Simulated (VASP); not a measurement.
Zr2N, 6 atoms in the cell. Symmetry: P4_2/mnm, No. 136, tetragonal system. Conventional cell: a = 5.413 Å, b = 5.413 Å, c = 3.308 Å, α = 90.00°, β = 90.00°, γ = 90.00°. Zr (site symmetry m2m) has 3 N at 2.27 Å within 3.0 Å. N (site symmetry mmm) has 6 Zr at 2.27 Å within 3.0 Å. 

```yaml
Program: VASP 6.6.1
Task: relaxation of cell and atoms
Functional: PBEsol
Potentials_or_basis: VASP PAW PBE potentials, release 64 (Zr_sv, N)
Cutoff: 600 eV
k_mesh: 1 × 1 × 1
Occupations: gaussian, width 0.1 eV
Spin: no spin polarisation
Dipole_correction: no
Further_INCAR_settings: ALGO = Normal; EDIFF = 1e-06; IBRION = 2; EDIFFG = -0.01; NSW = 80; ISIF = 3
```

Potentials or basis: VASP PAW PBE potentials, release 64 (Zr_sv, N).

Launch:

```sh
$ cat potpaw_PBE.64/Zr_sv/POTCAR potpaw_PBE.64/N/POTCAR > POTCAR
$ mpirun -np 1 vasp_gam > vasp.out
```

Hardware: 1 thread of AMD EPYC 9R45 96-Core Processor (Zen 5), on a shared host.

Problem. How long does it take, and how much memory?

Solution. Wall time 91 s on 1 thread of AMD EPYC 9R45 96-Core Processor (Zen 5), with other jobs on the host, peak memory 0.2 GiB. Counts: scf iterations 138, k points 1, ion steps 16.
